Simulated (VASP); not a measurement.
# Zn2Si3N (P4/mmm) in VASP: single point with PBE

Aim: the single point of Zn2Si3N with PBE.

All numbers are computed with VASP 6.6.1; they aren't measurements. Logs are shortened: lines on timing, memory, paths and dates and some standing lists are left out, and cuts for length are marked.

### 1 The cell of the first run

Symmetry: P4/mmm, No. 123, tetragonal system. Conventional cell: a = 5.065 Å, b = 5.065 Å, c = 4.204 Å, α = 90.00°, β = 90.00°, γ = 90.00°. Zn (site symmetry mmm) has 8 Si at 2.53 to 3.29 Å and 4 N at 3.29 Å within 3.3 Å. Si (site symmetry 4/mmm) has 2 Si at 2.10 Å within 2.8 Å. Si (site symmetry 4/mmm) has 2 Si at 2.10 Å and 4 Zn at 2.53 Å within 2.8 Å. Si (site symmetry 4/mmm) has 2 N at 2.10 Å and 4 Zn at 2.53 Å within 2.8 Å. Within 2.8 Å of N (site symmetry 4/mmm) lie 2 Si at 2.10 Å.

### 2 Single point, PBE

The input, POSCAR:

```
Zn2Si3N
1.0
    5.0654329424      0.0000000000      0.0000000000
    0.0000000000      5.0654329424      0.0000000000
    0.0000000000      0.0000000000      4.2036353608
Zn Si N
2 3 1
Direct
    0.5000000000      0.0000000000      0.0000000000
    0.0000000000      0.5000000000      0.0000000000
    0.5000000000      0.5000000000      0.5000000000
    0.5000000000      0.5000000000      0.0000000000
    0.0000000000      0.0000000000      0.0000000000
    0.0000000000      0.0000000000      0.5000000000
```

The input, INCAR.step1:

```
PREC = Accurate ; ENCUT = 520
EDIFF = 1E-6 ; ISMEAR = 0
SIGMA = 0.1 ; LREAL = F
LASPH = T ; NELM = 100
ALGO = Normal ; ISIF = 2
LWAVE = F ; LCHARG = T
GGA = PE ; NBANDS = 30
```

The input, KPOINTS.step1:

```
Automatic mesh
0
Gamma
  8 8 10
```

The input, INCAR.step2:

```
PREC = Accurate ; ENCUT = 520
EDIFF = 1E-6 ; ISMEAR = -5
SIGMA = 0.1 ; LREAL = F
LASPH = T ; NELM = 100
ALGO = Normal ; ISIF = 2
LWAVE = F ; LCHARG = F
GGA = PE ; LORBIT = 11
NEDOS = 1001 ; ICHARG = 11
```

The input, KPOINTS.step2:

```
Automatic mesh
0
Gamma
  12 12 15
```

Potentials or basis: VASP PAW PBE potentials, release 64 (Zn, Si, N).

On the command line:

```
> cat potpaw_PBE.64/Zn/POTCAR potpaw_PBE.64/Si/POTCAR potpaw_PBE.64/N/POTCAR > POTCAR
> cp INCAR.step1 INCAR
> cp KPOINTS.step1 KPOINTS
> mpirun -np 1 vasp_std > vasp.out
> cp INCAR.step2 INCAR
> cp KPOINTS.step2 KPOINTS
> mpirun -np 1 vasp_std > vasp.out
```

OUTCAR:

```text
PREC = Accurate
   ENCUT = 520
   EDIFF = 1E-6
   ISMEAR = -5
   LREAL = F
   LASPH = T
   NELM = 100
   ISIF = 2
   GGA = PE
   LORBIT = 11
   ICHARG = 11

 ion  position               nearest neighbor table
   1  0.500  0.000  0.000-   4 2.53   5 2.53   4 2.53   5 2.53
   2  0.000  0.500  0.000-   4 2.53   5 2.53   5 2.53   4 2.53
   3  0.500  0.500  0.500-   4 2.10   4 2.10
   4  0.500  0.500  0.000-   3 2.10   3 2.10   1 2.53   2 2.53   1 2.53   2 2.53
   5  0.000  0.000  0.000-   6 2.10   6 2.10   1 2.53   2 2.53   2 2.53   1 2.53
   6  0.000  0.000  0.500-   5 2.10   5 2.10

  LATTYP: Found a simple tetragonal cell.
 ALAT       =     5.0654329424
 C/A-ratio  =     0.8298669450

  Lattice vectors:

 A1 = (   5.0654329424,   0.0000000000,   0.0000000000)
 A2 = (   0.0000000000,   5.0654329424,   0.0000000000)
 A3 = (   0.0000000000,   0.0000000000,   4.2036353608)

Analysis of symmetry for initial positions (statically):
=====================================================================
 Subroutine PRICEL returns:
 Original cell was already a primitive cell.

 Routine SETGRP: Setting up the symmetry group for a
 simple tetragonal supercell.

 Subroutine GETGRP returns: Found 16 space group operations
 (whereof 16 operations were pure point group operations)
 out of a pool of 16 trial point group operations.

The static configuration has the point symmetry D_4h.

Analysis of symmetry for dynamics (positions and initial velocities):
=====================================================================
 Subroutine PRICEL returns:
 Original cell was already a primitive cell.

 Routine SETGRP: Setting up the symmetry group for a
 simple tetragonal supercell.

 Subroutine GETGRP returns: Found 16 space group operations
 (whereof 16 operations were pure point group operations)
 out of a pool of 16 trial point group operations.

The dynamic configuration has the point symmetry D_4h.

 Subroutine INISYM returns: Found 16 space group operations
 (whereof 16 operations are pure point group operations),
 and found     1 'primitive' translations

----------------------------------------------------------------------------------------

                                     Primitive cell

  volume of cell :     107.8594

  direct lattice vectors                    reciprocal lattice vectors
     5.065432942  0.000000000  0.000000000     0.197416492  0.000000000  0.000000000
     0.000000000  5.065432942  0.000000000     0.000000000  0.197416492  0.000000000
     0.000000000  0.000000000  4.203635361     0.000000000  0.000000000  0.237889330

  length of vectors
     5.065432942  5.065432942  4.203635361     0.197416492  0.197416492  0.237889330

  position of ions in fractional coordinates (direct lattice)
     0.500000000  0.000000000  0.000000000
     0.000000000  0.500000000  0.000000000
     0.500000000  0.500000000  0.500000000
     0.500000000  0.500000000  0.000000000
     0.000000000  0.000000000  0.000000000
     0.000000000  0.000000000  0.500000000

  ion indices of the primitive-cell ions
   primitive index   ion index
                 1           1
                 2           2
                 3           3
                 4           4
                 5           5
                 6           6

----------------------------------------------------------------------------------------

 KPOINTS: Automatic mesh

Automatic generation of k-mesh.
 Grid dimensions read from file:
 generate k-points for:   12   12   15

 Generating k-lattice:

  Cartesian coordinates                     Fractional coordinates (reciprocal lattice)
     0.016451374  0.000000000  0.000000000     0.083333333  0.000000000  0.000000000
     0.000000000  0.016451374  0.000000000     0.000000000  0.083333333  0.000000000
     0.000000000  0.000000000  0.015859289     0.000000000  0.000000000  0.066666667

  Length of vectors
     0.016451374  0.016451374  0.015859289

  Shift w.r.t. Gamma in fractional coordinates (k-lattice)
     0.000000000  0.000000000  0.000000000

 TETIRR: Found   3246 inequivalent tetrahedra from    12960

 Subroutine IBZKPT returns following result:
 ===========================================

 Found    224 irreducible k-points:

 Following reciprocal coordinates:
            Coordinates               Weight
  0.000000  0.000000  0.000000      1.000000
  0.083333  0.000000  0.000000      4.000000
  0.166667  0.000000  0.000000      4.000000
  0.250000  0.000000  0.000000      4.000000
  0.333333  0.000000  0.000000      4.000000
  0.416667  0.000000  0.000000      4.000000
[... 16 lines left out ...]
  0.333333  0.333333  0.000000      4.000000
  0.416667  0.333333  0.000000      8.000000
 [... further k-points ...]
   k-points           NKPTS =    224   k-points in BZ     NKDIM =    224   number of bands    NBANDS=     24
   number of dos      NEDOS =   1001   number of ions     NIONS =      6
   total plane-waves  NPLWV =  51200
   dimension x,y,z NGX =    40 NGY =   40 NGZ =   32
   dimension x,y,z NGXF=    80 NGYF=   80 NGZF=   64
   ions per type =               2   3   1
   NGX,Y,Z   is equivalent  to a cutoff of  13.13, 13.13, 12.66 a.u.
   NGXF,Y,Z  is equivalent  to a cutoff of  26.26, 26.26, 25.31 a.u.
 SYSTEM =  unknown system
   PREC   = accura    normal or accurate (medium, high low for compatibility)
   ISTART =      0    job   : 0-new  1-cont  2-samecut
   ICHARG =     11    charge: 1-file 2-atom 10-const
   ISPIN  =      1    spin polarized calculation?
   LNONCOLLINEAR =      F non collinear calculations
   LSORBIT =      F    spin-orbit coupling
   LASPH  =      T    aspherical Exc in radial PAW
   ENCUT  =  520.0 eV  38.22 Ry    6.18 a.u.   9.42  9.42  7.82*2*pi/ulx,y,z
   NELM   =    100;   NELMIN=  2; NELMDL=  0     # of ELM steps
   EDIFF  = 0.1E-05   stopping-criterion for ELM
   LREAL  =      F    real-space projection
   EDIFFG = 0.1E-04   stopping-criterion for IOM
   NSW    =      0    number of steps for IOM
   IBRION =     -1    ionic relax: 0-MD 1-quasi-New 2-CG
   NFREE  =      0    steps in history (QN), initial steepest desc. (CG)
   ISIF   =      2    stress and relaxation
   ISYM   =      2    0-nonsym 1-usesym 2-fastsym
   POTIM  = 0.5000    time-step for ionic-motion
   TEBEG  =    0.0;   TEEND  =   0.0 temperature during run
   PSTRESS=    0.0 pullay stress
   NELECT =      41.0000    total number of electrons
   NUPDOWN=      -1.0000    fix difference up-down
   EMIN   =  10.00;   EMAX   =-10.00  energy-range for DOS
   EFERMI =   0.00;   METHOD = LEGACY
   ISMEAR =    -5;   SIGMA  =   0.10  broadening in eV -4-tet -1-fermi 0-gaus
   EFERMI_NEDOS =   21; number of points for ismear=-14 and -15
   IALGO  =     38    algorithm
   IMIX   =      4    mixing-type and parameters
     AMIX     =   0.40;   BMIX     =  1.00
     AMIX_MAG =   1.60;   BMIX_MAG =  1.00
  volume/ion in A,a.u.               =      17.98       121.31
  Fermi-wavevector in a.u.,A,eV,Ry     =   1.185905  2.241036 19.134848  1.406372
  Thomas-Fermi vector in A             =   2.322089
   LORBIT       =     11    0 simple, 1 ext, 2 COOP (PROOUT), +10 PAW based schemes
   GGA     = PE    functional components
   LHFCALC =     F    Hartree Fock is set to
   AEXX    =    0.0000 exact exchange contribution
   IVDW    =     0    specifies the selected vdW correction
   LEPSILON=     F    determine dielectric tensor
   LRPA    =     F    only Hartree local field effects (RPA)
 non-spin polarized calculation
 Fermi weights with tetrahedron method with Bloechl corrections
  energy-cutoff  :      520.00
  volume of cell :      107.86
 maximum number of plane-waves:      2939
 NGX is ok and might be reduce to    40

 number of electron      41.0000000 magnetization

 Free energy of the ion-electron system (eV)
  ---------------------------------------------------
  ext. energy  EPLUGINS =         0.00000000
  ---------------------------------------------------
  free energy    TOTEN  =       -20.62855708 eV

  energy without entropy =      -20.62855708  energy(sigma->0) =      -20.62855708

 E-fermi :   3.7678     XC(G=0):  -9.8679

 val. band max:        3.7907393014   @ k =   0.5000   0.4167   0.2000
 cond. band min:       3.7011921007   @ k =   0.1667   0.0000   0.4667
 fundamental gap:     -0.0895472007
 Fermi energy:         3.7677991513

 k-point     1 :       0.0000    0.0000    0.0000
  band No.  band energies     occupation
      1      -9.6700      2.00000
      2      -7.4815      2.00000
      3      -3.9936      2.00000
      4      -3.5203      2.00000
      5      -3.4267      2.00000
      6      -3.3491      2.00000
[... 16 lines left out ...]
     23       5.1497      0.00000
     24       5.4469      0.00000

 k-point     2 :       0.0833    0.0000    0.0000
  band No.  band energies     occupation
      1      -9.6612      2.00000
      2      -7.4788      2.00000
      3      -3.9815      2.00000
      4      -3.5175      2.00000
      5      -3.4341      2.00000
      6      -3.3548      2.00000
[... 16 lines left out ...]
     23       5.1332      0.00000
     24       5.8782      0.00000

 k-point     3 :       0.1667    0.0000    0.0000
  band No.  band energies     occupation
      1      -9.6368      2.00000
      2      -7.4715      2.00000
      3      -3.9462      2.00000
      4      -3.5089      2.00000
      5      -3.4580      2.00000
      6      -3.3721      2.00000
[... 16 lines left out ...]
     23       5.0998      0.00000
     24       6.5838      0.00000

 k-point     4 :       0.2500    0.0000    0.0000
  band No.  band energies     occupation
      1      -9.6027      2.00000
      2      -7.4617      2.00000
      3      -3.8910      2.00000
      4      -3.5005      2.00000
      5      -3.4941      2.00000
      6      -3.4041      2.00000
[... 16 lines left out ...]
     23       5.1561      0.00000
     24       7.2663      0.00000

 k-point     5 :       0.3333    0.0000    0.0000
  band No.  band energies     occupation
      1      -9.5676      2.00000
      2      -7.4522      2.00000
      3      -3.8217      2.00000
      4      -3.5574      2.00000
      5      -3.4727      2.00000
      6      -3.4556      2.00000
[... 16 lines left out ...]
     23       5.5061      0.00000
     24       7.3706      0.00000

 k-point     6 :       0.4167    0.0000    0.0000
  band No.  band energies     occupation
      1      -9.5412      2.00000
      2      -7.4453      2.00000
      3      -3.7490      2.00000
      4      -3.6105      2.00000
      5      -3.5196      2.00000
      6      -3.4445      2.00000
[... 16 lines left out ...]
     23       5.9675      0.00000
     24       7.2582      0.00000
[... 379 lines left out ...]
 k-point    21 :       0.4167    0.2500    0.0000
  band No.  band energies     occupation
      1      -9.5089      2.00000
      2      -7.3154      2.00000
      3      -3.7290      2.00000
      4      -3.6612      2.00000
      5      -3.5734      2.00000
      6      -3.5478      2.00000
[... 16 lines left out ...]
     23       6.4009      0.00000
     24       6.9369      0.00000

 k-point    22 :       0.5000    0.2500    0.0000
  band No.  band energies     occupation
      1      -9.5020      2.00000
      2      -7.3037      2.00000
      3      -3.7369      2.00000
      4      -3.6463      2.00000
      5      -3.6073      2.00000
      6      -3.5501      2.00000
[... 16 lines left out ...]
     23       6.8716      0.00000
     24       7.0909      0.00000

 k-point    23 :       0.3333    0.3333    0.0000
  band No.  band energies     occupation
      1      -9.5076      2.00000
      2      -7.2885      2.00000
      3      -3.7331      2.00000
      4      -3.6527      2.00000
      5      -3.6052      2.00000
      6      -3.5517      2.00000
[... 16 lines left out ...]
     23       6.1694      0.00000
     24       6.9471      0.00000

 k-point    24 :       0.4167    0.3333    0.0000
  band No.  band energies     occupation
      1      -9.4926      2.00000
      2      -7.2433      2.00000
      3      -3.7445      2.00000
      4      -3.6883      2.00000
      5      -3.6229      2.00000
      6      -3.5760      2.00000
[... 16 lines left out ...]
     23       6.7885      0.00000
     24       6.7926      0.00000

 [... further k-points ...]

------------------------ aborting loop because EDIFF is reached ----------------------------------------

  FORCE on cell =-STRESS in cart. coord.  units (eV):
  Direction    XX          YY          ZZ          XY          YZ          ZX
  --------------------------------------------------------------------------------------
  -------------------------------------------------------------------------------------
  Total        0.1933617      0.1933617      0.3711182      0.0000000      0.0000000      0.0000000
  in kB        2.8722548      2.8722548      5.5127044      0.0000000      0.0000000      0.0000000
  external PRESSURE =       3.7524047 kB  Pullay stress =       0.0000000 kB

 VOLUME and BASIS-vectors are now :
 -----------------------------------------------------------------------------
  energy-cutoff  :      520.00
  volume of cell :      107.86
      direct lattice vectors                 reciprocal lattice vectors
     5.065432942  0.000000000  0.000000000     0.197416492  0.000000000  0.000000000
     0.000000000  5.065432942  0.000000000     0.000000000  0.197416492  0.000000000
     0.000000000  0.000000000  4.203635361     0.000000000  0.000000000  0.237889330

 POSITION                                       TOTAL-FORCE (eV/Angst)
 -----------------------------------------------------------------------------------
      2.53272      0.00000      0.00000         0.000000      0.000000      0.000000
      0.00000      2.53272      0.00000         0.000000      0.000000      0.000000
      2.53272      2.53272      2.10182         0.000000      0.000000      0.000000
      2.53272      2.53272      0.00000         0.000000      0.000000      0.000000
      0.00000      0.00000      0.00000         0.000000      0.000000      0.000000
      0.00000      0.00000      2.10182         0.000000      0.000000      0.000000
 -----------------------------------------------------------------------------------
    total drift:                               -0.000000      0.000000     -0.000000

  FREE ENERGIE OF THE ION-ELECTRON SYSTEM (eV)
  ---------------------------------------------------
  free  energy   TOTEN  =       -20.6285570834 eV

  energy  without entropy=      -20.6285570834  energy(sigma->0) =      -20.62855708

 total charge

# of ion       s       p       d       tot
------------------------------------------
    1        0.662   0.350   9.728  10.741
    2        0.662   0.350   9.728  10.741
    3        0.861   0.838   0.000   1.699
    4        0.786   0.962   0.000   1.748
    5        0.793   0.694   0.000   1.487
    6        1.314   2.124   0.000   3.438
--------------------------------------------------
tot          5.079   5.319  19.457  29.855
```

It took 4.7 min on 1 thread of Intel Xeon 6975P-C (Granite Rapids), shared host; peak memory 0.61 GiB.

What came out:

| Item | Value |
| --- | --- |
| Valence electrons inside the program's atomic spheres | Zn 10.74; Si 1.70, 1.75, 1.49; N 3.44 |

Levels at points of the mesh, in eV from the Fermi level:
| k point | band 18 | band 19 | band 20 | band 21 | band 22 | band 23 |
| --- | --- | --- | --- | --- | --- | --- |
| (0.00, 0.00, 0.00) | -2.35 | -1.43 | -1.43 | -0.89 | 1.38 | 1.38 |
| (0.50, 0.00, 0.00) | -2.95 | -2.59 | -1.60 | 0.67 | 1.30 | 2.46 |
| (0.50, 0.50, 0.00) | -1.72 | -0.55 | -0.55 | 1.35 | 1.35 | 2.83 |

Caveat: an odd number of electrons without spin polarisation forces a metal; a magnetic or distorted state may lie lower.
